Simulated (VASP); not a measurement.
# RaSi2 (P6/mmm) in VASP: notebook, part 2 of 2

VASP 6.6.1.

### Step 3. Single point, PBEsol (25.92 Å³/atom)

This run uses another cell than the first one, of 25.92 Å³/atom.

File INCAR:

```
ALGO     = Normal         # electronic algorithm
EDIFF    = 1E-6           # SCF threshold, eV
ENCUT    = 500            # plane-wave cutoff, eV
GGA      = PS             # functional
GGA_COMPAT= F            
ISIF     = 2              # what is computed and relaxed
ISMEAR   = 0              # smearing method
LASPH    = T              # aspherical terms in the spheres
LCHARG   = F              # write CHGCAR
LREAL    = F              # projectors in reciprocal space
LWAVE    = F              # write WAVECAR
NBANDS   = 16             # bands
NELM     = 120            # most SCF steps
PREC     = Accurate       # precision mode
SIGMA    = 0.05           # smearing width, eV
```

File KPOINTS:

```
k-points
0
Gamma
  4 4 4
```

File POSCAR:

```
RaSi2
1.0
    4.1796725049      0.0000000000      0.0000000000
   -2.0898362525      3.6197025687      0.0000000000
    0.0000000000      0.0000000000      5.1388323251
Ra Si
1 2
Direct
    0.0000000000      0.0000000000      0.0000000000
    0.3333333333      0.6666666667      0.5000000000
    0.6666666667      0.3333333333      0.5000000000
```

Potentials or basis: VASP PAW PBE potentials, release 64 (Ra_sv, Si).

Run with:

```console
$ cat potpaw_PBE.64/Ra_sv/POTCAR potpaw_PBE.64/Si/POTCAR > POTCAR
$ mpirun -np 1 vasp_std > vasp.out
```

Wall time 9.4 s (1 thread of Intel Xeon Platinum 8559C (Emerald Rapids), shared host); peak memory 0.19 GiB.

Results (log left out):

```yaml
Free_energy: -14.0542 eV
Pressure: 0.1 GPa
Band_gap_on_the_k_mesh: zero (bands 9 and 10 overlap by 0.81 eV)
```

Levels at points of the mesh, in eV from the Fermi level:
| k point | band 7 | band 8 | band 9 | band 10 | band 11 | band 12 |
| --- | --- | --- | --- | --- | --- | --- |
| (0.00, 0.00, 0.00) | -1.88 | -1.52 | -0.60 | -0.47 | 2.10 | 2.10 |
| (0.50, 0.00, 0.00) | -2.66 | -2.24 | -0.95 | 0.66 | 2.02 | 3.24 |
| (0.00, 0.00, 0.50) | -1.72 | -1.72 | -0.30 | 1.14 | 1.14 | 2.30 |
| (0.50, 0.00, 0.50) | -3.12 | -1.60 | -0.56 | 0.47 | 3.59 | 4.32 |

Caveat: the k points lie up to 0.43 Å⁻¹ apart, too coarse for converged energies and pressures of a metal; the PAW data sets were made with another functional, which shifts forces and pressure a little; spin-orbit coupling is left out, which moves the levels of the heavy elements.

### Step 4. Single point, PBEsol (27.50 Å³/atom)

This run uses another cell than the first one, of 27.50 Å³/atom.

File INCAR:

```
SYSTEM = RaSi2
ALGO = Normal ; EDIFF = 1E-6
ENCUT = 500 ; GGA = PS
GGA_COMPAT = .False. ; ISIF = 2
ISMEAR = 0 ; LASPH = .True.
LCHARG = .False. ; LREAL = .False.
LWAVE = .False. ; NBANDS = 16
NELM = 120 ; PREC = Accurate
SIGMA = 0.05
```

File KPOINTS:

```
k-points
0
Gamma
  4 4 4
  0 0 0
```

File POSCAR:

```
RaSi2
1.0
    4.2632427050      0.0000000000      0.0000000000
   -2.1316213525      3.6920764851      0.0000000000
    0.0000000000      0.0000000000      5.2415803861
Ra Si
1 2
Direct
    0.0000000000      0.0000000000      0.0000000000
    0.3333333333      0.6666666667      0.5000000000
    0.6666666667      0.3333333333      0.5000000000
```

Potentials or basis: VASP PAW PBE potentials, release 64 (Ra_sv, Si).

Run with:

```console
$ cat potpaw_PBE.64/Ra_sv/POTCAR potpaw_PBE.64/Si/POTCAR > POTCAR
$ mpirun -np 1 vasp_std > vasp.out
```

OUTCAR:

```text
SYSTEM = RaSi2
   EDIFF = 1E-6
   ENCUT = 500
   GGA = PS
   ISIF = 2
   ISMEAR = 0
   LASPH = .True.
   LREAL = .False.
   NELM = 120
   PREC = Accurate

 ion  position               nearest neighbor table
   1  0.000  0.000  0.000-
   2  0.333  0.667  0.500-   3 2.46   3 2.46   3 2.46
   3  0.667  0.333  0.500-   2 2.46   2 2.46   2 2.46

  LATTYP: Found a hexagonal cell.
 ALAT       =     4.2632427050
 C/A-ratio  =     1.2294820513

  Lattice vectors:

 A1 = (   4.2632427050,   0.0000000000,   0.0000000000)
 A2 = (  -2.1316213525,   3.6920764851,   0.0000000000)
 A3 = (   0.0000000000,   0.0000000000,   5.2415803861)

Analysis of symmetry for initial positions (statically):
=====================================================================
 Subroutine PRICEL returns:
 Original cell was already a primitive cell.

 Routine SETGRP: Setting up the symmetry group for a
 hexagonal supercell.

[... 152 lines left out ...]
  free energy    TOTEN  =       -14.00993182 eV

  energy without entropy =      -14.00789728  energy(sigma->0) =      -14.00891455

 E-fermi :   5.2165     XC(G=0):  -9.6255

 val. band max:        5.1676248925   @ k =   0.2500  -0.0000   0.2500
 cond. band min:       5.5523836932   @ k =   0.2500  -0.0000   0.5000
 fundamental gap:      0.3847588007
 Fermi energy:         5.2165339648

 k-point     1 :       0.0000    0.0000    0.0000
  band No.  band energies     occupation
      1     -24.2175      2.00000
      2      -6.2254      2.00000
      3      -5.6507      2.00000
      4      -5.6507      2.00000
      5      -5.0711      2.00000
      6       3.3832      2.00000
[... 205 lines left out ...]
      3      -6.2611      2.00000
      4      -6.0746      2.00000
      5      -3.1940      2.00000
      6      -1.4538      2.00000
[... 8 lines left out ...]
     15      10.3975      0.00000
     16      10.6664      0.00000

------------------------ aborting loop because EDIFF is reached ----------------------------------------

  FORCE on cell =-STRESS in cart. coord.  units (eV):
  Direction    XX          YY          ZZ          XY          YZ          ZX
  --------------------------------------------------------------------------------------
  -------------------------------------------------------------------------------------
  Total       -1.5216289     -1.5216289     -1.4278077      0.0000000      0.0000000      0.0000000
  in kB      -29.5492411    -29.5492411    -27.7272820      0.0000000      0.0000000      0.0000000
  external PRESSURE =     -28.9419214 kB  Pullay stress =       0.0000000 kB

 VOLUME and BASIS-vectors are now :
 -----------------------------------------------------------------------------
  energy-cutoff  :      500.00
  volume of cell :       82.50
      direct lattice vectors                 reciprocal lattice vectors
     4.263242705  0.000000000  0.000000000     0.234563235  0.135425147  0.000000000
    -2.131621352  3.692076485  0.000000000     0.000000000  0.270850294  0.000000000
     0.000000000  0.000000000  5.241580386     0.000000000  0.000000000  0.190782155

 POSITION                                       TOTAL-FORCE (eV/Angst)
 -----------------------------------------------------------------------------------
      0.00000      0.00000      0.00000        -0.000000      0.000000      0.000000
     -0.00000      2.46138      2.62079        -0.000000      0.000000      0.000000
      2.13162      1.23069      2.62079         0.000000      0.000000      0.000000
 -----------------------------------------------------------------------------------
    total drift:                                0.000000     -0.000000      0.000000

  FREE ENERGIE OF THE ION-ELECTRON SYSTEM (eV)
  ---------------------------------------------------
  free  energy   TOTEN  =       -14.0099318212 eV

  energy  without entropy=      -14.0078972788  energy(sigma->0) =      -14.00891455
```

OSZICAR:

```text
N       E                     dE             d eps       ncg     rms          rms(c)
DAV:   1     0.872105119624E+02    0.87211E+02   -0.67751E+03   384   0.926E+02
DAV:   2    -0.513587470218E+01   -0.92346E+02   -0.87550E+02   520   0.174E+02
DAV:   3    -0.139365925622E+02   -0.88007E+01   -0.85041E+01   560   0.552E+01
DAV:   4    -0.141927670709E+02   -0.25617E+00   -0.25603E+00   560   0.114E+01
DAV:   5    -0.142008681335E+02   -0.81011E-02   -0.81005E-02   624   0.150E+00    0.116E+01
DAV:   6    -0.140502873721E+02    0.15058E+00   -0.20423E-01   472   0.190E+00    0.724E+00
DAV:   7    -0.140144112323E+02    0.35876E-01   -0.23673E-01   504   0.212E+00    0.140E+00
DAV:   8    -0.140103106039E+02    0.41006E-02   -0.58718E-02   456   0.113E+00    0.660E-01
DAV:   9    -0.140104312686E+02   -0.12066E-03   -0.50387E-03   488   0.343E-01    0.371E-01
DAV:  10    -0.140099218105E+02    0.50946E-03   -0.18688E-03   488   0.195E-01    0.475E-02
DAV:  11    -0.140099333717E+02   -0.11561E-04   -0.13549E-04   504   0.689E-02    0.130E-01
DAV:  12    -0.140099320299E+02    0.13418E-05   -0.69562E-06   536   0.148E-02    0.168E-02
DAV:  13    -0.140099318212E+02    0.20870E-06   -0.73105E-07   408   0.582E-03
   1 F= -.14009932E+02 E0= -.14008915E+02  d E =-.203454E-02
```

Wall time 11 s (1 thread of Intel Xeon Platinum 8559C (Emerald Rapids), shared host); peak memory 0.19 GiB.

Results:

```
Free energy            : -14.0099 eV
Pressure               : -2.9 GPa
Band gap on the k mesh : zero (bands 9 and 10 overlap by 0.82 eV)
```

Caveat: the k points lie up to 0.43 Å⁻¹ apart, too coarse for converged energies and pressures of a metal; the PAW data sets were made with another functional, which shifts forces and pressure a little; spin-orbit coupling is left out, which moves the levels of the heavy elements.

### Step 5. Single point, PBEsol (28.95 Å³/atom)

This run uses another cell than the first one, of 28.95 Å³/atom.

File INCAR:

```
ALGO = Normal ; EDIFF = 1E-6
ENCUT = 500 ; GGA = PS
GGA_COMPAT = F ; ISIF = 2
ISMEAR = 0 ; LASPH = T
LCHARG = F ; LREAL = F
LWAVE = F ; NBANDS = 16
NELM = 120 ; PREC = Accurate
SIGMA = 0.05
```

File KPOINTS:

```
k-points
0
Gamma
  4 4 4
```

File POSCAR:

```
RaSi2
1.0
    4.3367613372      0.0000000000      0.0000000000
   -2.1683806686      3.7557454882      0.0000000000
    0.0000000000      0.0000000000      5.3319702248
Ra Si
1 2
Direct
    0.0000000000      0.0000000000      0.0000000000
    0.3333333333      0.6666666667      0.5000000000
    0.6666666667      0.3333333333      0.5000000000
```

Run with:

```console
$ cat potpaw_PBE.64/Ra_sv/POTCAR potpaw_PBE.64/Si/POTCAR > POTCAR
$ mpirun -np 1 vasp_std > vasp.out
```

It took 13 s on 1 thread of Intel Xeon Platinum 8559C (Emerald Rapids), shared host; peak memory 0.19 GiB.

The run converged. Its results:

```
Free energy            : -13.9048 eV
Pressure               : -4.8 GPa
Band gap on the k mesh : zero (bands 9 and 10 overlap by 0.76 eV)
```

Stress tensor (GPa, compression positive):
```
-4.85  0.00  0.00
 0.00 -4.85  0.00
 0.00  0.00 -4.68
```

Levels at points of the mesh, in eV from the Fermi level:
| k point | band 7 | band 8 | band 9 | band 10 | band 11 | band 12 |
| --- | --- | --- | --- | --- | --- | --- |
| (0.00, 0.00, 0.00) | -1.77 | -1.64 | -1.25 | -0.49 | 2.03 | 2.03 |
| (0.50, 0.00, 0.00) | -2.54 | -2.00 | -0.86 | 0.58 | 1.69 | 3.17 |
| (0.00, 0.00, 0.50) | -1.63 | -1.63 | -1.06 | 1.18 | 1.18 | 2.15 |
| (0.50, 0.00, 0.50) | -2.90 | -1.47 | -0.76 | 0.29 | 3.38 | 4.00 |

Caveat: the k points lie up to 0.42 Å⁻¹ apart, too coarse for converged energies and pressures of a metal; the PAW data sets were made with another functional, which shifts forces and pressure a little; spin-orbit coupling is left out, which moves the levels of the heavy elements.

### Step 6. Overview

| cell | gap on the mesh (eV) | pressure (GPa) |
| --- | --- | --- |
| a = 4.191, b = 4.191, c = 5.153 Å, angles 90.0, 90.0, 120.0°, 3 atoms | none | -0.4 |
| a = 4.180, b = 4.180, c = 5.139 Å, angles 90.0, 90.0, 120.0°, 3 atoms | none | 0.1 |
| a = 4.263, b = 4.263, c = 5.242 Å, angles 90.0, 90.0, 120.0°, 3 atoms | none | -2.9 |
| a = 4.337, b = 4.337, c = 5.332 Å, angles 90.0, 90.0, 120.0°, 3 atoms | none | -4.8 |

Alike in all rows: task single point; level PBEsol; potentials or basis VASP PAW PBE potentials, release 64 (Ra_sv, Si); no spin polarisation; k mesh 4 × 4 × 4; cutoff (eV) 500; smearing gaussian 0.05 eV.

Caveats: all runs use coarse meshes; the PAW data sets were made with another functional, which shifts forces and pressure a little; spin-orbit coupling is left out, which moves the levels of the heavy elements.

Absolute energies hang on the potentials; compare differences alone.

The gap in the log of VASP goes by the Fermi energy; the results here count the filled bands.